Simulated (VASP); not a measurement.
**Hf6TaO16 (a cell with a defect): single point with PBE**

Hf6TaO16 (a cell with a defect):

```xyz
23
Lattice="-3.6048 3.6048 5.2647 3.6048 -3.6048 5.2647 3.6048 3.6048 -5.2647" Properties=species:S:1:pos:R:3 pbc="T T T"
Hf    1.7090    1.8976   -2.4596
Hf   -1.8736    1.7673    2.8060
Hf    0.0383   -0.3061    0.2246
Hf    3.9602   -0.1556    0.0226
Hf    0.2743    3.4414    0.2219
Hf    0.0102   -0.2646    5.4322
Ta    2.2046    0.8422    2.5226
O     3.1831    1.5121   -0.9171
O     3.4073   -0.9958    3.3767
O    -0.3869    2.3535    3.8618
O     3.4841    1.3862    3.9306
O     1.9684    3.6710   -1.2277
O     0.9467    0.0938    3.6943
O    -2.5708    3.6973    3.5806
O     2.0580    3.4589    4.3070
O     2.1038   -0.6245    1.1572
O     5.6592    0.0901    1.5443
O     1.9296    3.5668    1.2574
O     2.0416   -0.8468    6.2467
O     0.7428    1.4149    1.2356
O     3.5451    1.6129    1.4776
O    -0.2772    5.1304    1.2761
O     0.6987    1.4912    6.2368
```

| Item | Value |
| --- | --- |
| Program | VASP 6.6.1 |
| Task | single point |
| Functional | PBE |
| Potentials or basis | VASP PAW PBE potentials, release 64 (Hf_pv, Ta_pv, O) |
| Cutoff | 520 eV |
| k mesh | 1 × 1 × 1, shifted |
| Occupations | fermi-dirac, width 0.01 eV |
| Spin | no spin polarisation |

The largest force is 5.120 eV/Å.

Forces on the atoms (eV/Å):
```
Hf  -0.405 -0.007 -0.201
Hf  -0.566  0.455 -0.195
Hf   0.379 -0.701 -0.434
Hf  -0.121 -0.342  0.196
Hf  -0.296  0.094 -0.354
Hf  -0.100 -0.177  0.488
Ta  -3.079 -4.067  0.435
O    0.000 -0.338 -0.572
O    0.832  0.245  0.626
O    0.386  0.066 -0.368
O    0.948  0.755  1.556
O    0.282 -0.374  0.515
O    0.392  0.508 -0.084
O   -0.035 -0.039  0.113
O   -0.012  0.374  0.226
O    0.021  1.129 -0.290
O   -0.506  0.034  0.596
O    0.058  0.368 -0.042
O    0.426  0.319 -0.191
O   -0.868  0.310 -0.665
O    2.146  0.710 -1.330
O    0.028  0.358  0.049
O    0.089  0.320 -0.074
```

Levels at points of the mesh, in eV from the Fermi level:
```csv
k point,band 81,band 82,band 83,band 84,band 85,band 86,band 87,band 88,band 89,band 90
"(0.25, 0.25, 0.25)",-0.97,-0.70,-0.56,-0.40,-0.26,3.01,3.33,3.54,3.86,3.98
```

It took 2.3 min on 1 thread of Intel(R) Xeon(R) Processor (Emerald Rapids), on a shared host, peak memory 0.43 GiB.

Caveat: the k points lie up to 1.06 Å⁻¹ apart, too coarse for converged energies, forces and pressures; the cell carries a net charge on a neutralising background, which shifts energy and pressure; the cell is charged against a uniform background, so pressure and absolute levels hang on convention; spin-orbit coupling is left out, which moves the levels of the heavy elements.
